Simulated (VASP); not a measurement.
Write the native input for VASP 6.6.1 that does the following.

* Task: single point
* Functional: LDA
* Potentials or basis: VASP PAW LDA potentials, release 64 (Pb_d, C, O)
* Cutoff: 520 eV
* k mesh: 2 × 3 × 1
* Occupations: fermi-dirac, width 0.05 eV
* Spin: no spin polarisation
* Dipole correction: no
* Further INCAR settings: ALGO = Normal; EDIFF = 1e-06; NBANDS = 132; NELMDL = -8

The structure of Pb16CO lies in POSCAR:

```
Pb16CO
1.0
    9.9000000000      0.0000000000      0.0000000000
    0.0000000000      7.0003570000      0.0000000000
    0.0000000000      0.0000000000     17.2502680000
Pb C O
16 1 1
Direct
    0.2500000000      0.2499999643      0.0579701139
    0.7500000000      0.2499999643      0.0579701139
    0.2500000000      0.7500000357      0.0579701139
    0.7500000000      0.7500000357      0.0579701139
   -0.0062815152     -0.0086761289      0.1471471052
    0.5020275758      0.0020746085      0.1300356609
   -0.0029757576      0.4848664147      0.1407265093
    0.4952900000      0.4911430946      0.1311396437
    0.2502443434      0.2649991993      0.2421589044
    0.7657942424      0.2366627873      0.2640483615
    0.2455086869      0.7585141729      0.2403479181
    0.7409829293      0.7452924187      0.2401924422
    0.0549339394      0.0656802217      0.3756273236
    0.4942702020     -0.0015740626      0.3150629892
    0.0033917172      0.5417993682      0.3243942645
    0.4987217172      0.5063896027      0.3166076028
    0.9347460606      0.8850411486      0.2881345959
    0.8477535354      1.1490972532      0.3742950544
```

One way to write it, as run:

INCAR

```
PREC = Accurate ; ENCUT = 520
EDIFF = 1E-6 ; ISMEAR = -1
SIGMA = 0.05 ; LREAL = False
LASPH = True ; NELM = 120
ALGO = Normal ; ISIF = 2
LWAVE = False ; LCHARG = False
GGA = CA ; NBANDS = 132
GGA_COMPAT = False ; NELMDL = -8
```

KPOINTS

```
regular mesh
0
Gamma
  2 3 1
```

Potentials or basis: VASP PAW LDA potentials, release 64 (Pb_d, C, O).

Run with:

```console
$ cat potpaw_LDA.64/Pb_d/POTCAR potpaw_LDA.64/C/POTCAR potpaw_LDA.64/O/POTCAR > POTCAR
$ mpirun -np 1 vasp_std > vasp.out
```

It gave:

| Quantity | Value |
| --- | --- |
| Largest force | 1.472 eV/Å |
| Band gap on the k mesh | 0.04 eV (least direct gap 0.18 eV) |

Caveat: there is no dipole correction, which matters where the two faces differ; spin-orbit coupling is left out, which moves the levels of the heavy elements.

Run time: 81 min on 1 thread of Intel Xeon 8259CL, with other jobs on the host, peak memory 0.98 GiB.
